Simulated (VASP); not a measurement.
# Ti12HN12 in VASP: notebook

Ti12HN12 is run at these levels: PBE+D3(BJ); tasks: single point.

Program: VASP 6.6.1. These are calculated values, not measurements. Logs are shortened: lines on timing, memory, paths and dates and some standing lists are left out, and cuts for length are marked.

**1. The cell of the first run**

The cell holds a slab with vacuum, 25 atoms: a = 5.947 Å, b = 5.947 Å, c = 21.653 Å, α = 90.00°, β = 90.00°, γ = 90.00°.

**2. Single point, PBE+D3(BJ)**

The input, INCAR:

```
PREC = Accurate ; ENCUT = 520
EDIFF = 1E-6 ; ISMEAR = 0
SIGMA = 0.1 ; LREAL = Auto
LASPH = T ; NELM = 80
ALGO = Normal ; ISIF = 2
LWAVE = F ; LCHARG = F
LDIPOL = T ; IDIPOL = 3
DIPOL = 0.5 0.5 0.290 ; GGA = PE
IVDW = 12 ; NBANDS = 120
```

The input, KPOINTS:

```
Automatic mesh
0
Gamma
  5 5 1
```

The input, POSCAR:

```
Ti12HN12
1.0
    5.9473589866      0.0000000000      0.0000000000
    0.0000000000      5.9473589866      0.0000000000
    0.0000000000      0.0000000000     21.6533569277
Ti N H
12 12 1
Direct
    0.2500000000      0.2500000000      0.1847288628
    0.2500000000      0.7500000000      0.1847288628
    0.7500000000      0.2500000000      0.1847288628
    0.7500000000      0.7500000000      0.1847288628
    0.0000000000      0.0000000000      0.2801771125
    0.0000000000      0.5000000000      0.2801771125
    0.5000000000      0.0000000000      0.2801771125
    0.5000000000      0.5000000000      0.2801771125
    0.2500000000      0.2500000000      0.3715894834
    0.2500000000      0.7500000000      0.3715894834
    0.7500000000      0.2500000000      0.3715894834
    0.7500000000      0.7500000000      0.3715894834
    0.0000000000      0.0000000000      0.1847288628
    0.0000000000      0.5000000000      0.1847288628
    0.5000000000      0.0000000000      0.1847288628
    0.5000000000      0.5000000000      0.1847288628
    0.2500000000      0.2500000000      0.2786780157
    0.2500000000      0.7500000000      0.2786780157
    0.7500000000      0.2500000000      0.2786780157
    0.7500000000      0.7500000000      0.2786780157
    0.0000000000      0.0000000000      0.3811583098
    0.0000000000      0.5000000000      0.3811583098
    0.5000000000      0.0000000000      0.3811583098
    0.5000000000      0.5000000000      0.3811583098
    0.2500000000      0.2500000000      0.5381778431
```

Potentials or basis: VASP PAW PBE potentials, release 64 (Ti_sv, N, H).

On the command line:

```bash
> cat potpaw_PBE.64/Ti_sv/POTCAR potpaw_PBE.64/N/POTCAR potpaw_PBE.64/H/POTCAR > POTCAR
> mpirun -np 1 vasp_std > vasp.out
```

OUTCAR:

```text
PREC = Accurate
   ENCUT = 520
   EDIFF = 1E-6
   ISMEAR = 0
   LREAL = Auto
   LASPH = T
   NELM = 80
   ISIF = 2
   GGA = PE
   IVDW = 12
 IVDW          = 12

 ion  position               nearest neighbor table
   1  0.250  0.250  0.185-  17 2.03  14 2.10  15 2.10  16 2.10  13 2.10
   2  0.250  0.750  0.185-  18 2.03  14 2.10  15 2.10  16 2.10  13 2.10
   3  0.750  0.250  0.185-  19 2.03  14 2.10  15 2.10  16 2.10  13 2.10
   4  0.750  0.750  0.185-  20 2.03  14 2.10  15 2.10  16 2.10  13 2.10
   5  0.000  0.000  0.280-  13 2.07  17 2.10  18 2.10  19 2.10  20 2.10  21 2.19  11 2.89  12 2.89
                             9 2.89  10 2.89
   6  0.000  0.500  0.280-  14 2.07  17 2.10  18 2.10  19 2.10  20 2.10  22 2.19  11 2.89  12 2.89
                             9 2.89  10 2.89
   7  0.500  0.000  0.280-  15 2.07  17 2.10  18 2.10  19 2.10  20 2.10  23 2.19  11 2.89  12 2.89
                             9 2.89  10 2.89
   8  0.500  0.500  0.280-  16 2.07  17 2.10  18 2.10  19 2.10  20 2.10  24 2.19  11 2.89  12 2.89
                             9 2.89  10 2.89
   9  0.250  0.250  0.372-  17 2.01  21 2.11  22 2.11  23 2.11  24 2.11   6 2.89   7 2.89   8 2.89
                             5 2.89
  10  0.250  0.750  0.372-  18 2.01  21 2.11  22 2.11  23 2.11  24 2.11   6 2.89   7 2.89   8 2.89
                             5 2.89
  11  0.750  0.250  0.372-  19 2.01  21 2.11  22 2.11  23 2.11  24 2.11   6 2.89   7 2.89   8 2.89
                             5 2.89
  12  0.750  0.750  0.372-  20 2.01  21 2.11  22 2.11  23 2.11  24 2.11   6 2.89   7 2.89   8 2.89
                             5 2.89
  13  0.000  0.000  0.185-   5 2.07   2 2.10   3 2.10   4 2.10   1 2.10
  14  0.000  0.500  0.185-   6 2.07   2 2.10   3 2.10   4 2.10   1 2.10
  15  0.500  0.000  0.185-   7 2.07   2 2.10   3 2.10   4 2.10   1 2.10
  16  0.500  0.500  0.185-   8 2.07   2 2.10   3 2.10   4 2.10   1 2.10
  17  0.250  0.250  0.279-   9 2.01   1 2.03   6 2.10   7 2.10   8 2.10   5 2.10
  18  0.250  0.750  0.279-  10 2.01   2 2.03   6 2.10   7 2.10   8 2.10   5 2.10
  19  0.750  0.250  0.279-  11 2.01   3 2.03   6 2.10   7 2.10   8 2.10   5 2.10
  20  0.750  0.750  0.279-  12 2.01   4 2.03   6 2.10   7 2.10   8 2.10   5 2.10
  21  0.000  0.000  0.381-   9 2.11  10 2.11  11 2.11  12 2.11   5 2.19
  22  0.000  0.500  0.381-   9 2.11  10 2.11  11 2.11  12 2.11   6 2.19
  23  0.500  0.000  0.381-   9 2.11  10 2.11  11 2.11  12 2.11   7 2.19
  24  0.500  0.500  0.381-   9 2.11  10 2.11  11 2.11  12 2.11   8 2.19
  25  0.250  0.250  0.538-

  LATTYP: Found a simple tetragonal cell.
 ALAT       =     5.9473589866
 C/A-ratio  =     3.6408357014

  Lattice vectors:

 A1 = (   5.9473589866,   0.0000000000,   0.0000000000)
 A2 = (   0.0000000000,   5.9473589866,   0.0000000000)
 A3 = (   0.0000000000,   0.0000000000,  21.6533569277)

Analysis of symmetry for initial positions (statically):
[... 174 lines left out ...]
     AMIX_MAG =   1.60;   BMIX_MAG =  1.00
  volume/ion in A,a.u.               =      30.64       206.74
  Fermi-wavevector in a.u.,A,eV,Ry     =   1.055038  1.993734 15.144727  1.113106
  Thomas-Fermi vector in A             =   2.190221
   LORBIT       =      0    0 simple, 1 ext, 2 COOP (PROOUT), +10 PAW based schemes
   GGA     = PE    functional components
   LHFCALC =     F    Hartree Fock is set to
   AEXX    =    0.0000 exact exchange contribution
   IVDW    =    12    specifies the selected vdW correction
   LEPSILON=     F    determine dielectric tensor
   LRPA    =     F    only Hartree local field effects (RPA)
 non-spin polarized calculation
 Gauss-broadening in eV      SIGMA  =   0.10
  energy-cutoff  :      520.00
  volume of cell :      765.90
 maximum number of plane-waves:     20646
 NGX is ok and might be reduce to    48

 dipolmoment           0.000000      0.000000     -1.490504 electrons x Angstroem

 number of electron     204.9999952 magnetization

 dipolmoment           0.000000      0.000000      0.696742 electrons x Angstroem

 Free energy of the ion-electron system (eV)
  ---------------------------------------------------
  ext. energy  EPLUGINS =         0.00000000
  ---------------------------------------------------
  free energy    TOTEN  =      -230.41642133 eV

  energy without entropy =     -230.33975735  energy(sigma->0) =     -230.37808934

 E-fermi :   0.6301     XC(G=0):  -4.9551

 val. band max:        0.6047128444   @ k =   0.4000   0.4000   0.0000
 cond. band min:       0.6433591463   @ k =   0.2000   0.0000   0.0000
 fundamental gap:      0.0386463019
 Fermi energy:         0.6300577694

 k-point     1 :       0.0000    0.0000    0.0000
  band No.  band energies     occupation
      1     -57.3414      2.00000
      2     -57.3013      2.00000
      3     -57.2979      2.00000
      4     -57.2622      2.00000
      5     -57.1959      2.00000
      6     -57.1576      2.00000
[... 691 lines left out ...]
    113       1.7409      0.00000
    114       1.7414      0.00000
 [bands above 114 left out]

------------------------ aborting loop because EDIFF is reached ----------------------------------------

 vacuum level on the upper side and lower side of the slab       (xc-potential included)         1.564        -1.914

 Edisp (eV)   -7.69503

 E8    (eV) :    -3.3822

  FORCE on cell =-STRESS in cart. coord.  units (eV):
  Direction    XX          YY          ZZ          XY          YZ          ZX
  --------------------------------------------------------------------------------------
  -------------------------------------------------------------------------------------
  Total     -14.98458   -14.98458    -1.41955    -0.00000     0.00000    -0.00000
  in kB     -31.34597   -31.34597    -2.96953    -0.00000     0.00000    -0.00000
  external pressure =      -21.89 kB  Pullay stress =        0.00 kB

 VOLUME and BASIS-vectors are now :
 -----------------------------------------------------------------------------
  energy-cutoff  :      520.00
  volume of cell :      765.90
      direct lattice vectors                 reciprocal lattice vectors
     5.947358987  0.000000000  0.000000000     0.168141860  0.000000000  0.000000000
     0.000000000  5.947358987  0.000000000     0.000000000  0.168141860  0.000000000
     0.000000000  0.000000000 21.653356928     0.000000000  0.000000000  0.046182216

 POSITION                                       TOTAL-FORCE (eV/Angst)
 -----------------------------------------------------------------------------------
      1.48684      1.48684      4.00000         0.000000      0.000000      1.699739
      1.48684      4.46052      4.00000         0.000000      0.000000      1.804938
      4.46052      1.48684      4.00000         0.000000      0.000000      1.804938
      4.46052      4.46052      4.00000         0.000000      0.000000      1.847359
      0.00000      0.00000      6.06678        -0.006414     -0.006414      0.025927
      0.00000      2.97368      6.06678        -0.006414      0.006414      0.025927
[... 17 lines left out ...]
      2.97368      2.97368      8.25336         0.044305      0.044305     -0.430318
      1.48684      1.48684     11.65336         0.000000      0.000000     -0.589918
 -----------------------------------------------------------------------------------
    total drift:                               -0.000000     -0.000000      0.135145

  FREE ENERGIE OF THE ION-ELECTRON SYSTEM (eV)
  ---------------------------------------------------
  free  energy   TOTEN  =      -238.1114550959 eV

  energy  without entropy=     -238.0347911116  energy(sigma->0) =     -238.07312310

 vacuum level on the upper side and lower side of the slab         6.467         2.899
```

It took 49 min on 1 thread of Intel Xeon Platinum 8259CL at 2.50GHz (Skylake/Cascade Lake), shared host; peak memory 0.93 GiB.

What came out:

* Free energy: -238.1115 eV
* Largest force: 1.847 eV/Å
* Band gap on the k mesh: zero (an odd number of electrons rules out a gap without spin polarisation)
* Dispersion energy per atom: -0.308 eV

Forces on the atoms (eV/Å):
```
Ti   0.000  0.000  1.700
Ti   0.000  0.000  1.805
Ti   0.000  0.000  1.805
Ti   0.000  0.000  1.847
Ti  -0.006 -0.006  0.026
Ti  -0.006  0.006  0.026
Ti   0.006 -0.006  0.026
Ti   0.006  0.006  0.026
Ti   0.000  0.000  1.209
Ti   0.000  0.000  0.529
Ti   0.000  0.000  0.529
Ti   0.000  0.000  0.391
N    0.001  0.001 -1.834
N    0.001 -0.001 -1.834
N   -0.001  0.001 -1.834
N   -0.001 -0.001 -1.834
N    0.000  0.000 -0.094
N    0.000  0.000 -0.056
N    0.000  0.000 -0.056
N    0.000  0.000 -0.067
N   -0.044 -0.044 -0.430
N   -0.044  0.044 -0.430
N    0.044 -0.044 -0.430
N    0.044  0.044 -0.430
H    0.000  0.000 -0.590
```

Caveat: an odd number of electrons without spin polarisation forces a metal; a magnetic or distorted state may lie lower.

**3. Single point, PBE+D3(BJ)**

The input, INCAR:

```
SYSTEM = Ti12HN12
ALGO = Fast
DIPOL = 0.5 0.5 0.290
EDIFF = 1E-6
ENCUT = 520
GGA = PE
IDIPOL = 3
ISIF = 2
ISMEAR = 0
IVDW = 12
LASPH = .TRUE.
LCHARG = .TRUE.
LDIPOL = .TRUE.
LELF = .TRUE.
LREAL = Auto
LVACPOTAV = .TRUE.
LVHAR = .TRUE.
LWAVE = .FALSE.
NBANDS = 120
NELM = 80
PREC = Accurate
SIGMA = 0.1
```

The input, KPOINTS:

```
k-points
0
G
  5 5 1
  0 0 0
```

Edit POSCAR of step 2 so:

```diff
@@ -32,2 +32,2 @@
     0.5000000000      0.5000000000      0.3811583098
-    0.2500000000      0.2500000000      0.5381778431
+    0.0000000000      0.0000000000      0.5381778431
```

Potentials or basis: VASP PAW PBE potentials, release 64 (Ti_sv, N, H).

On the command line:

```bash
> cat potpaw_PBE.64/Ti_sv/POTCAR potpaw_PBE.64/N/POTCAR potpaw_PBE.64/H/POTCAR > POTCAR
> mpirun -np 1 vasp_std > vasp.out
```

Run time: 57 min. Hardware: 1 thread of Oxide Virtual Turin-like, shared host; peak memory 0.95 GiB.

Results (log left out):

| Quantity | Value |
| --- | --- |
| Free energy | -238.0270 eV |
| Largest force | 1.871 eV/Å |
| Band gap on the k mesh | zero (an odd number of electrons rules out a gap without spin polarisation) |
| Dispersion energy per atom | -0.308 eV |

Forces on the atoms (eV/Å):
```
Ti  -0.006 -0.006  1.797
Ti  -0.006  0.006  1.797
Ti   0.006 -0.006  1.797
Ti   0.006  0.006  1.797
Ti   0.000  0.000 -0.025
Ti   0.000  0.000  0.034
Ti   0.000  0.000  0.034
Ti   0.000  0.000  0.064
Ti  -0.097 -0.097  0.588
Ti  -0.097  0.097  0.588
Ti   0.097 -0.097  0.588
Ti   0.097  0.097  0.588
N    0.000  0.000 -1.802
N    0.000  0.000 -1.837
N    0.000  0.000 -1.837
N    0.000  0.000 -1.871
N   -0.005 -0.005 -0.067
N   -0.005  0.005 -0.067
N    0.005 -0.005 -0.067
N    0.005  0.005 -0.067
N    0.000  0.000 -0.535
N    0.000  0.000 -0.380
N    0.000  0.000 -0.380
N    0.000  0.000 -0.331
H    0.000  0.000 -0.409
```

Levels at points of the mesh, in eV from the Fermi level:
```tsv
k point	band 98	band 99	band 100	band 101	band 102	band 103	band 104	band 105	band 106	band 107
(0.00, 0.00, 0.00)	-1.93	-1.93	-1.84	-0.83	-0.22	0.02	0.02	0.09	0.48	0.48
```

Caveat: an odd number of electrons without spin polarisation forces a metal; a magnetic or distorted state may lie lower.

The gap in the log of VASP goes by the Fermi energy; the results here count the filled bands.